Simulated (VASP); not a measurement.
Set up this calculation in VASP 6.6.1, as the native input.

```yaml
Task: single point
Functional: r2SCAN
Potentials_or_basis: VASP PAW PBE potentials, release 64 (B, N)
Cutoff: 520 eV
k_mesh: 12 × 12 × 1
Occupations: fermi-dirac, width 0.05 eV
Spin: no spin polarisation
Dipole_correction: yes
Further_INCAR_settings: ALGO = Normal; EDIFF = 1e-06; NBANDS = 26
```

The system is BN, a slab with vacuum.

```
B N
1.0
     2.50399    0.00000    0.00000
    -1.25200    2.16852    0.00000
     0.00000    0.00000   24.99180
B N
4 4
Direct
  0.66667 0.33333 0.30010
  0.33333 0.66667 0.43337
  0.66667 0.33333 0.56663
  0.33333 0.66667 0.69990
  0.33333 0.66667 0.30010
  0.66667 0.33333 0.43337
  0.33333 0.66667 0.56663
  0.66667 0.33333 0.69990
```

These files were run (other wordings do the same):

POSCAR

```
BN
1.0
    2.5039917043      0.0000000000      0.0000000000
   -1.2519958521      2.1685204268      0.0000000000
    0.0000000000      0.0000000000     24.9918000000
B N
4 4
Direct
    0.6666666667      0.3333333334      0.3000984323
    0.3333333333      0.6666666666      0.4333661441
    0.6666666667      0.3333333334      0.5666338559
    0.3333333333      0.6666666666      0.6999015677
    0.3333333333      0.6666666666      0.3000984323
    0.6666666667      0.3333333334      0.4333661441
    0.3333333333      0.6666666666      0.5666338559
    0.6666666667      0.3333333334      0.6999015677
```

INCAR.step1

```
PREC = Accurate
ENCUT = 520
ISMEAR = -1
SIGMA = 0.05
LREAL = F
LASPH = T
NELM = 80
LDIPOL = T
IDIPOL = 3
DIPOL = 0.5 0.5 0.500
NBANDS = 26
GGA = PE
ALGO = Normal
EDIFF = 1E-4
LWAVE = T
LCHARG = F
```

INCAR.step2

```
PREC = Accurate
ENCUT = 520
EDIFF = 1E-6
ISMEAR = -1
SIGMA = 0.05
LREAL = F
LASPH = T
NELM = 80
ALGO = Normal
ISIF = 2
LWAVE = F
LCHARG = F
LDIPOL = T
IDIPOL = 3
DIPOL = 0.5 0.5 0.500
METAGGA = R2SCAN
LMIXTAU = T
NBANDS = 26
ISTART = 1
```

KPOINTS

```
Automatic mesh
0
Gamma
  12 12 1
```

Potentials or basis: VASP PAW PBE potentials, release 64 (B, N).

The run is started by

```sh
$ cat potpaw_PBE.64/B/POTCAR potpaw_PBE.64/N/POTCAR > POTCAR
$ cp INCAR.step1 INCAR
$ mpirun -np 1 vasp_std > vasp.out
$ cp INCAR.step2 INCAR
$ mpirun -np 1 vasp_std > vasp.out
```

Results of the run:

```json
{
  "Largest force": "0.043 eV/Å",
  "Band gap on the k mesh": "4.94 eV (least direct gap 5.40 eV)"
}
```

Caveat: the PAW data sets were made with another functional, which shifts forces and pressure a little.

It took 2.5 min on 1 thread of Intel(R) Xeon(R) 6975P-C (Granite Rapids), on a shared host, peak memory 0.3 GiB.
